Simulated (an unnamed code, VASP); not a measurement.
# Li2CaSc2: VASP beside the unnamed code

```
Li Ca Sc
1.0
     3.37554    0.00000    0.00000
     0.00000    3.37554    0.00000
     0.00000    0.00000   11.08293
Li Ca Sc
2 1 2
Direct
  0.50000 0.50000 0.00000
  0.00000 0.00000 0.00000
  0.50000 0.50000 0.50000
  0.00000 0.00000 0.25089
  0.00000 0.00000 0.74911
```

Alike in both runs: functional PBE; k mesh 4 × 4 × 4; occupations gaussian, width 0.1 eV; no spin polarisation.

The unnamed code relaxed the structure, and its values are those at the end. VASP's run is a single point on that final structure, the one shown.

|  | VASP | unnamed code |
| --- | --- | --- |
| version | VASP 6.6.1 | unnamed code |
| potentials or method | VASP PAW PBE potentials, release 64 (Li_sv, Ca_sv, Sc_sv) | scalar-relativistic, plane waves, PAW |
| plane-wave cutoff (eV) | 1000 | 420 |
| valence electrons in the cell | 38 | 38 |

The unnamed code gave:

| Item | Value |
| --- | --- |
| gap on the k mesh at the Fermi level (eV) | none |
| pressure (GPa) | 0.0 |
| rms of the force components (eV/Å) | 0.003 |

Task: Estimate VASP's values.

Result: gap on the k mesh at the Fermi level (eV): none; pressure (GPa): 0.1; rms of the force components (eV/Å): 0.001.

A gap of «none» marks a metal or a gap that the smearing closes. With one functional, cell and mesh, what is left measures potentials, basis and numerics.

The k mesh is coarse, so the values compare programs but aren't converged.

Cost of the runs:

|  | VASP | unnamed code |
| --- | --- | --- |
| wall time | not given | 66 s |
| run on | 4 cores (one MPI rank each) | 1 thread |
| processor | Intel Xeon Platinum 8488C (Sapphire Rapids) | Intel Xeon Platinum 8488C (Sapphire Rapids) |
| launch command | `mpirun -np 4 vasp_std > vasp.out` | `dft run input.yaml --threads 1 --pin off --max-ram 2560MiB --backend cpu --events-out ev --progress --plain --runs-dir out` |

Each time is that of a single run on a host shared with other jobs, which can slow it. The unnamed code's time covers its whole relaxation, of 21 steps. The unnamed code was a development build. These times show the scale of the cost.
